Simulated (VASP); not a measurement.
# PtSe (P6_3mc) in VASP: a series of runs

PtSe is run at these levels: PBE; tasks: single point, relaxation of cell and atoms.

Program: VASP 6.6.1. These are calculated values, not measurements. Logs are shortened: lines on timing, memory, paths and dates and some standing lists are left out, and cuts for length are marked.

**1. The cell of the first run**

The structure is hexagonal, space group P6_3mc (No. 186). Conventional cell: a = 3.838 Å, b = 3.838 Å, c = 7.124 Å, α = 90.00°, β = 90.00°, γ = 120.00°. Within 3.3 Å of Pt (site symmetry 3m) lie 4 Se at 2.46 to 2.48 Å. Se (site symmetry 3m) has 4 Pt at 2.46 to 2.48 Å within 3.3 Å.

**2. Single point, PBE**

INCAR reads:

```
SYSTEM = PtSe
PREC     = Accurate       ! precision mode
ENCUT    = 520            ! plane-wave cutoff, eV
EDIFF    = 1E-7           ! SCF threshold, eV
ISMEAR   = 0              ! smearing method
SIGMA    = 0.1            ! smearing width, eV
LREAL    = .False.        ! projectors in reciprocal space
LASPH    = .True.         ! aspherical terms in the spheres
NELM     = 60             ! most SCF steps
ALGO     = Normal         ! electronic algorithm
ISIF     = 2              ! what is computed and relaxed
LWAVE    = .False.        ! write WAVECAR
LCHARG   = .True.         ! write CHGCAR
GGA      = PE             ! functional
LELF     = .True.         ! ELF
LVHAR    = .True.       
NBANDS   = 24             ! bands
```

KPOINTS reads:

```
Automatic mesh
0
Gamma
  12 12 8
  0 0 0
```

POSCAR reads:

```
PtSe
1.0
    3.8375522743     -0.0000000001      0.0000000000
   -1.9187761371      3.3234177579      0.0000000000
    0.0000000000      0.0000000000      7.1243839413
Pt Se
2 2
Direct
    0.3333333333      0.6666666667      0.0166572705
    0.6666666667      0.3333333333      0.5166572705
    0.3333333333      0.6666666667      0.3654427295
    0.6666666667      0.3333333333      0.8654427295
```

Potentials or basis: VASP PAW PBE potentials, release 64 (Pt, Se).

Started as:

```sh
$ cat potpaw_PBE.64/Pt/POTCAR potpaw_PBE.64/Se/POTCAR > POTCAR
$ mpirun -np 1 vasp_std > vasp.out
```

OUTCAR:

```text
SYSTEM = PtSe
   PREC = Accurate
   ENCUT = 520
   EDIFF = 1E-7
   ISMEAR = 0
   LREAL = .False.
   LASPH = .True.
   NELM = 60
   ISIF = 2
   GGA = PE

 ion  position               nearest neighbor table
   1  0.333  0.667  0.017-   4 2.46   4 2.46   4 2.46   3 2.48
   2  0.667  0.333  0.517-   3 2.46   3 2.46   3 2.46   4 2.48
   3  0.333  0.667  0.365-   2 2.46   2 2.46   2 2.46   1 2.48
   4  0.667  0.333  0.865-   1 2.46   1 2.46   1 2.46   2 2.48

  LATTYP: Found a hexagonal cell.
 ALAT       =     3.8375522743
 C/A-ratio  =     1.8564916989

  Lattice vectors:

 A1 = (   3.8375522743,  -0.0000000001,   0.0000000000)
 A2 = (  -1.9187761371,   3.3234177579,   0.0000000000)
 A3 = (   0.0000000000,   0.0000000000,   7.1243839413)

Analysis of symmetry for initial positions (statically):
=====================================================================
 Subroutine PRICEL returns:
 Original cell was already a primitive cell.

 Routine SETGRP: Setting up the symmetry group for a
 hexagonal supercell.

 Subroutine GETGRP returns: Found 12 space group operations
 (whereof  6 operations were pure point group operations)
 out of a pool of 24 trial point group operations.

The static configuration has the point symmetry C_3v.
 The point group associated with its full space group is C_6v.

Analysis of symmetry for dynamics (positions and initial velocities):
=====================================================================
 Subroutine PRICEL returns:
 Original cell was already a primitive cell.

 Routine SETGRP: Setting up the symmetry group for a
 hexagonal supercell.

 Subroutine GETGRP returns: Found 12 space group operations
 (whereof  6 operations were pure point group operations)
 out of a pool of 24 trial point group operations.

The dynamic configuration has the point symmetry C_3v.
 The point group associated with its full space group is C_6v.

 Subroutine INISYM returns: Found 12 space group operations
 (whereof  6 operations are pure point group operations),
 and found     1 'primitive' translations

----------------------------------------------------------------------------------------

                                     Primitive cell

  volume of cell :      90.8629

  direct lattice vectors                    reciprocal lattice vectors
     3.837552274 -0.000000000  0.000000000     0.260582770  0.150447532  0.000000000
    -1.918776137  3.323417758  0.000000000     0.000000000  0.300895064  0.000000000
     0.000000000  0.000000000  7.124383941     0.000000000  0.000000000  0.140363014

  length of vectors
     3.837552274  3.837552274  7.124383941     0.300895064  0.300895064  0.140363014

  position of ions in fractional coordinates (direct lattice)
     0.333333333  0.666666667  0.016657270
     0.666666667  0.333333333  0.516657270
     0.333333333  0.666666667  0.365442730
     0.666666667  0.333333333  0.865442730

  ion indices of the primitive-cell ions
   primitive index   ion index
                 1           1
                 2           2
                 3           3
                 4           4

----------------------------------------------------------------------------------------

 KPOINTS: Automatic mesh

Automatic generation of k-mesh.
 Grid dimensions read from file:
 generate k-points for:   12   12    8

 Generating k-lattice:

  Cartesian coordinates                     Fractional coordinates (reciprocal lattice)
     0.021715231  0.012537294  0.000000000     0.083333333  0.000000000  0.000000000
     0.000000000  0.025074589  0.000000000     0.000000000  0.083333333  0.000000000
     0.000000000  0.000000000  0.017545377     0.000000000  0.000000000  0.125000000

  Length of vectors
     0.025074589  0.025074589  0.017545377

  Shift w.r.t. Gamma in fractional coordinates (k-lattice)
     0.000000000  0.000000000  0.000000000

 Subroutine IBZKPT returns following result:
 ===========================================

 Found     95 irreducible k-points:

 Following reciprocal coordinates:
            Coordinates               Weight
  0.000000  0.000000  0.000000      1.000000
  0.083333  0.000000  0.000000      6.000000
  0.166667 -0.000000  0.000000      6.000000
  0.250000  0.000000  0.000000      6.000000
  0.333333  0.000000  0.000000      6.000000
  0.416667 -0.000000  0.000000      6.000000
[... 16 lines left out ...]
  0.250000  0.000000  0.125000     12.000000
  0.333333  0.000000  0.125000     12.000000
 [... further k-points ...]
   k-points           NKPTS =     95   k-points in BZ     NKDIM =     95   number of bands    NBANDS=     24
   number of dos      NEDOS =    301   number of ions     NIONS =      4
   total plane-waves  NPLWV =  48600
   dimension x,y,z NGX =    30 NGY =   30 NGZ =   54
   dimension x,y,z NGXF=    60 NGYF=   60 NGZF=  108
   ions per type =               2   2
   NGX,Y,Z   is equivalent  to a cutoff of  13.00, 13.00, 12.60 a.u.
   NGXF,Y,Z  is equivalent  to a cutoff of  25.99, 25.99, 25.20 a.u.
 SYSTEM =  PtSe
   PREC   = accura    normal or accurate (medium, high low for compatibility)
   ISTART =      0    job   : 0-new  1-cont  2-samecut
   ICHARG =      2    charge: 1-file 2-atom 10-const
   ISPIN  =      1    spin polarized calculation?
   LNONCOLLINEAR =      F non collinear calculations
   LSORBIT =      F    spin-orbit coupling
   LASPH  =      T    aspherical Exc in radial PAW
   ENCUT  =  520.0 eV  38.22 Ry    6.18 a.u.   7.14  7.14 13.25*2*pi/ulx,y,z
   NELM   =     60;   NELMIN=  2; NELMDL= -5     # of ELM steps
   EDIFF  = 0.1E-06   stopping-criterion for ELM
   LREAL  =      F    real-space projection
   EDIFFG = 0.1E-05   stopping-criterion for IOM
   NSW    =      0    number of steps for IOM
   IBRION =     -1    ionic relax: 0-MD 1-quasi-New 2-CG
   NFREE  =      0    steps in history (QN), initial steepest desc. (CG)
   ISIF   =      2    stress and relaxation
   ISYM   =      2    0-nonsym 1-usesym 2-fastsym
   POTIM  = 0.5000    time-step for ionic-motion
   TEBEG  =    0.0;   TEEND  =   0.0 temperature during run
   PSTRESS=    0.0 pullay stress
   NELECT =      32.0000    total number of electrons
   NUPDOWN=      -1.0000    fix difference up-down
   EMIN   =  10.00;   EMAX   =-10.00  energy-range for DOS
   EFERMI =   0.00;   METHOD = LEGACY
   ISMEAR =     0;   SIGMA  =   0.10  broadening in eV -4-tet -1-fermi 0-gaus
   EFERMI_NEDOS =   21; number of points for ismear=-14 and -15
   IALGO  =     38    algorithm
   IMIX   =      4    mixing-type and parameters
     AMIX     =   0.40;   BMIX     =  1.00
     AMIX_MAG =   1.60;   BMIX_MAG =  1.00
  volume/ion in A,a.u.               =      22.72       153.29
  Fermi-wavevector in a.u.,A,eV,Ry     =   1.156102  2.184715 18.185149  1.336571
  Thomas-Fermi vector in A             =   2.292725
   LORBIT       =      0    0 simple, 1 ext, 2 COOP (PROOUT), +10 PAW based schemes
   GGA     = PE    functional components
   LHFCALC =     F    Hartree Fock is set to
   AEXX    =    0.0000 exact exchange contribution
   IVDW    =     0    specifies the selected vdW correction
   LEPSILON=     F    determine dielectric tensor
   LRPA    =     F    only Hartree local field effects (RPA)
 non-spin polarized calculation
 Gauss-broadening in eV      SIGMA  =   0.10
  energy-cutoff  :      520.00
  volume of cell :       90.86
 maximum number of plane-waves:      2475
 NGX is ok and might be reduce to    30

 number of electron      31.9999999 magnetization

 Free energy of the ion-electron system (eV)
  ---------------------------------------------------
  ext. energy  EPLUGINS =         0.00000000
  ---------------------------------------------------
  free energy    TOTEN  =       -19.12799830 eV

  energy without entropy =      -19.11196531  energy(sigma->0) =      -19.11998180

 E-fermi :   5.2582     XC(G=0): -10.1792

 val. band max:        5.2502268158   @ k =   0.2500   0.2500   0.5000
 cond. band min:       5.2595700832   @ k =   0.4167   0.0833   0.5000
 fundamental gap:      0.0093432674
 Fermi energy:         5.2582027197

 k-point     1 :       0.0000    0.0000    0.0000
  band No.  band energies     occupation
      1      -9.5320      2.00000
      2      -8.9158      2.00000
      3      -1.1413      2.00000
      4      -0.5194      2.00000
      5       0.0103      2.00000
      6       0.0103      2.00000
[... 16 lines left out ...]
     23      12.8883      0.00000
     24      12.8883      0.00000

 k-point     2 :       0.0833    0.0000    0.0000
  band No.  band energies     occupation
      1      -9.4886      2.00000
      2      -8.8885      2.00000
      3      -1.0800      2.00000
      4      -0.4860      2.00000
      5      -0.0743      2.00000
      6       0.0241      2.00000
[... 16 lines left out ...]
     23      12.9356      0.00000
     24      12.9455      0.00000

 k-point     3 :       0.1667   -0.0000    0.0000
  band No.  band energies     occupation
      1      -9.3659      2.00000
      2      -8.8140      2.00000
      3      -0.9205      2.00000
      4      -0.4350      2.00000
      5      -0.2351      2.00000
      6       0.0552      2.00000
[... 16 lines left out ...]
     23      12.9251      0.00000
     24      13.0447      0.00000

 k-point     4 :       0.2500    0.0000    0.0000
  band No.  band energies     occupation
      1      -9.1872      2.00000
      2      -8.7136      2.00000
      3      -0.8154      2.00000
      4      -0.4962      2.00000
      5      -0.2385      2.00000
      6       0.0814      2.00000
[... 16 lines left out ...]
     23      13.0454      0.00000
     24      13.5681      0.00000

 k-point     5 :       0.3333    0.0000    0.0000
  band No.  band energies     occupation
      1      -8.9903      2.00000
      2      -8.6188      2.00000
      3      -0.9325      2.00000
      4      -0.5800      2.00000
      5      -0.1619      2.00000
      6       0.0891      2.00000
[... 16 lines left out ...]
     23      12.9424      0.00000
     24      13.6679      0.00000

 k-point     6 :       0.4167   -0.0000    0.0000
  band No.  band energies     occupation
      1      -8.8265      2.00000
      2      -8.5603      2.00000
      3      -1.0178      2.00000
      4      -0.7870      2.00000
      5      -0.0476      2.00000
      6       0.0840      2.00000
[... 16 lines left out ...]
     23      12.8389      0.00000
     24      13.4570      0.00000
[... 379 lines left out ...]
 k-point    21 :       0.0833    0.0000    0.1250
  band No.  band energies     occupation
      1      -9.4677      2.00000
      2      -8.9136      2.00000
      3      -1.0692      2.00000
      4      -0.5245      2.00000
      5      -0.0530      2.00000
      6       0.0363      2.00000
[... 16 lines left out ...]
     23      12.8252      0.00000
     24      13.0037      0.00000

 k-point    22 :       0.1667   -0.0000    0.1250
  band No.  band energies     occupation
      1      -9.3465      2.00000
      2      -8.8368      2.00000
      3      -0.9258      2.00000
      4      -0.5018      2.00000
      5      -0.1799      2.00000
      6       0.0694      2.00000
[... 16 lines left out ...]
     23      12.8143      0.00000
     24      13.1143      0.00000

 k-point    23 :       0.2500    0.0000    0.1250
  band No.  band energies     occupation
      1      -9.1702      2.00000
      2      -8.7328      2.00000
      3      -0.8359      2.00000
      4      -0.5745      2.00000
      5      -0.1721      2.00000
      6       0.0988      2.00000
[... 16 lines left out ...]
     23      13.1329      0.00000
     24      13.4301      0.00000

 k-point    24 :       0.3333    0.0000    0.1250
  band No.  band energies     occupation
      1      -8.9766      2.00000
      2      -8.6334      2.00000
      3      -0.9466      2.00000
      4      -0.6568      2.00000
      5      -0.0993      2.00000
      6       0.1098      2.00000
[... 16 lines left out ...]
     23      13.0440      0.00000
     24      13.6316      0.00000

 [... further k-points ...]

------------------------ aborting loop because EDIFF is reached ----------------------------------------

  FORCE on cell =-STRESS in cart. coord.  units (eV):
  Direction    XX          YY          ZZ          XY          YZ          ZX
  --------------------------------------------------------------------------------------
  -------------------------------------------------------------------------------------
  Total       -0.0055593     -0.0055593     -0.0109313      0.0000000     -0.0000000      0.0000000
  in kB       -0.0980273     -0.0980273     -0.1927513      0.0000000     -0.0000000      0.0000000
  external PRESSURE =      -0.1296020 kB  Pullay stress =       0.0000000 kB

 VOLUME and BASIS-vectors are now :
 -----------------------------------------------------------------------------
  energy-cutoff  :      520.00
  volume of cell :       90.86
      direct lattice vectors                 reciprocal lattice vectors
     3.837552274 -0.000000000  0.000000000     0.260582770  0.150447532  0.000000000
    -1.918776137  3.323417758  0.000000000     0.000000000  0.300895064  0.000000000
     0.000000000  0.000000000  7.124383941     0.000000000  0.000000000  0.140363014

 POSITION                                       TOTAL-FORCE (eV/Angst)
 -----------------------------------------------------------------------------------
     -0.00000      2.21561      0.11867        -0.000000      0.000000      0.005935
      1.91878      1.10781      3.68086         0.000000     -0.000000      0.005935
     -0.00000      2.21561      2.60355         0.000000      0.000000     -0.005935
      1.91878      1.10781      6.16575        -0.000000      0.000000     -0.005935
 -----------------------------------------------------------------------------------
    total drift:                               -0.000000      0.000000      0.000550

  FREE ENERGIE OF THE ION-ELECTRON SYSTEM (eV)
  ---------------------------------------------------
  free  energy   TOTEN  =       -19.1279982957 eV

  energy  without entropy=      -19.1119653105  energy(sigma->0) =      -19.11998180
```

It took 2.9 min on 1 thread of Intel Xeon Platinum 8259CL at 2.50GHz (Skylake/Cascade Lake), shared host; peak memory 0.34 GiB.

Results:

```yaml
Free_energy: -19.1280 eV
Pressure: 0.0 GPa
Largest_force: 0.006 eV/Å
Band_gap_on_the_k_mesh: zero (bands 16 and 17 overlap by 1.95 eV)
```

Forces on the atoms (eV/Å):
```
Pt   0.000  0.000  0.006
Pt   0.000  0.000  0.006
Se   0.000  0.000 -0.006
Se   0.000  0.000 -0.006
```

Caveat: spin-orbit coupling is left out, which moves the levels of the heavy elements.

**3. Relaxation of cell and atoms, PBE**

INCAR reads:

```
PREC = Accurate
ENCUT = 600
EDIFF = 1E-6
ISMEAR = 0
SIGMA = 0.1
LREAL = False
LASPH = True
NELM = 60
ALGO = Normal
ISIF = 3
LWAVE = False
LCHARG = False
GGA = PE
IBRION = 2
NSW = 100
EDIFFG = -0.01
```

KPOINTS reads:

```
regular mesh
0
Gamma
  12 12 8
```

POSCAR reads:

```
PtSe
1.0
    4.0322536434      0.0000000000      0.0000000000
   -2.0161268216      3.4920340896      0.0000000000
    0.0000000000      0.0000000000      6.4575151566
Pt Se
2 2
Direct
    0.3333333333      0.6666666667      0.0000000000
    0.6666666667      0.3333333333      0.5000000000
    0.3333333333      0.6666666667      0.3821000000
    0.6666666667      0.3333333333      0.8821000000
```

Potentials or basis: VASP PAW PBE potentials, release 64 (Pt, Se).

Started as:

```sh
$ cat potpaw_PBE.64/Pt/POTCAR potpaw_PBE.64/Se/POTCAR > POTCAR
$ mpirun -np 1 vasp_std > vasp.out
```

Wall time 18 min (1 thread of Intel Xeon Platinum 8259CL at 2.50GHz (Skylake/Cascade Lake), shared host); peak memory 0.39 GiB.

Results (log left out):

- Free energy: -19.1274 eV
- Relaxed volume: 22.72 Å³/atom
- Relaxed cell: a = 3.838 Å, b = 3.838 Å, c = 7.123 Å, α = 90.00°, β = 90.00°, γ = 120.00°
- Space group after relaxing (to 0.1 Å): P6_3mc (No. 186)
- Energy gained by relaxing: 23.2 meV/atom
- Ionic steps: 16
- Pressure after relaxing: 0.0 GPa
- Largest force after relaxing: 0.004 eV/Å
- Band gap on the k mesh: zero (bands 16 and 17 overlap by 1.95 eV)

Forces in eV/Å, atoms in the order of the input:
```
Pt   0.000  0.000  0.004
Pt   0.000  0.000  0.004
Se   0.000  0.000 -0.004
Se   0.000  0.000 -0.004
```

Step by step:
```tsv
step	energy change (eV)	largest force (eV/Å)	pressure (GPa)	volume (Å³)
1	0.0000	0.2381	2.11	90.93
2	-0.0107	0.1432	-1.93	94.91
3	-0.0189	0.1788	-0.42	93.29
4	-0.0291	0.1303	-0.36	93.21
5	-0.0506	0.0474	-0.25	92.95
6	-0.0466	0.5111	-0.32	92.32
7	-0.0564	0.2329	-0.23	92.70
8	-0.0629	0.2037	-0.24	92.58
9	-0.0787	0.1251	-0.27	92.17
10	-0.0924	0.0100	-0.22	91.26
11	-0.0925	0.0001	-0.21	91.17
12	-0.0926	0.0043	-0.21	91.13
13	-0.0926	0.0083	-0.20	91.10
14	-0.0927	0.0113	0.01	90.88
15	-0.0927	0.0115	0.01	90.88
16	-0.0927	0.0044	0.01	90.88
```

Final structure:
```cif
data_structure
_symmetry_space_group_name_H-M 'P 1'
_symmetry_Int_Tables_number 1
_cell_length_a 3.8382
_cell_length_b 3.8382
_cell_length_c 7.1232
_cell_angle_alpha 90.000
_cell_angle_beta 90.000
_cell_angle_gamma 120.000
_cell_volume 90.88
loop_
_atom_site_label
_atom_site_type_symbol
_atom_site_fract_x
_atom_site_fract_y
_atom_site_fract_z
_atom_site_occupancy
Pt1 Pt 0.33333 0.66667 0.01664 1
Pt2 Pt 0.66667 0.33333 0.51664 1
Se1 Se 0.33333 0.66667 0.36546 1
Se2 Se 0.66667 0.33333 0.86546 1
```

Levels at points of the mesh, in eV from the Fermi level:
| k point | band 12 | band 13 | band 14 | band 15 | band 16 | band 17 | band 18 | band 19 | band 20 |
| --- | --- | --- | --- | --- | --- | --- | --- | --- | --- |
| (0.00, 0.00, 0.00) | -2.71 | -2.71 | 0.55 | 0.61 | 0.61 | 1.97 | 2.22 | 2.22 | 3.71 |
| (0.50, 0.00, 0.00) | -2.38 | -2.18 | -2.16 | -1.77 | -1.07 | -0.33 | 1.12 | 3.27 | 4.89 |
| (0.00, 0.00, 0.50) | -2.84 | -1.33 | -1.33 | 1.32 | 1.32 | 1.32 | 1.32 | 2.94 | 2.94 |
| (0.50, 0.00, 0.50) | -2.43 | -2.32 | -2.32 | -0.80 | -0.80 | 0.02 | 0.02 | 3.37 | 3.37 |

Caveat: spin-orbit coupling is left out, which moves the levels of the heavy elements.
